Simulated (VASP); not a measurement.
**PbSe2: single point with PBEsol**

The system is PbSe2.

```
Pb Se
1.0
     2.00317    1.15653    5.67098
    -2.00317    1.15653    5.67098
     0.00000   -2.31306    5.67098
Pb Se
1 2
Direct
  0.99872 0.99872 0.99872
  0.43980 0.43980 0.43980
  0.22815 0.22815 0.22815
```

```
Program                : VASP 6.6.1
Task                   : single point
Functional             : PBEsol
Potentials or basis    : VASP PAW PBE potentials, release 64 (Pb_d, Se)
Cutoff                 : 500 eV
k mesh                 : 6 × 6 × 6
Occupations            : gaussian, width 0.001 eV
Spin                   : no spin polarisation
Dipole correction      : no
Further INCAR settings : ALGO = Normal; EDIFF = 1e-06; NBANDS = 20
```

```
Pressure               : -0.8 GPa
Largest force          : 0.209 eV/Å
Band gap on the k mesh : zero (bands 13 and 14 overlap by 1.48 eV)
```

Forces on the atoms (eV/Å):
```
Pb   0.000  0.000  0.032
Se   0.000  0.000  0.177
Se   0.000  0.000 -0.209
```

Stress tensor (GPa, compression positive):
```
-0.70  0.00  0.00
 0.00 -0.70  0.00
 0.00  0.00 -1.04
```

Levels at points of the mesh, in eV from the Fermi level:
| k point | band 9 | band 10 | band 11 | band 12 | band 13 | band 14 | band 15 | band 16 | band 17 | band 18 |
| --- | --- | --- | --- | --- | --- | --- | --- | --- | --- | --- |
| (0.00, 0.00, 0.00) | -1.43 | -1.20 | -1.20 | -0.79 | -0.71 | -0.71 | 4.09 | 4.09 | 4.48 | 7.48 |
| (0.50, 0.00, 0.00) | -4.68 | -2.72 | -2.20 | -2.04 | -1.68 | 0.40 | 1.95 | 4.49 | 5.30 | 7.95 |
| (0.50, 0.50, 0.00) | -4.86 | -2.94 | -2.88 | -1.94 | -0.01 | 0.83 | 3.21 | 3.64 | 4.23 | 5.59 |
| (0.50, 0.50, 0.50) | -2.70 | -1.63 | -1.63 | -0.05 | -0.05 | 1.13 | 2.92 | 3.74 | 3.74 | 5.19 |

Wall time 60 s on 1 thread of Intel Xeon 8481C, with other jobs on the host, peak memory 0.33 GiB.

Caveat: the PAW data sets were made with another functional, which shifts forces and pressure a little; spin-orbit coupling is left out, which moves the levels of the heavy elements.
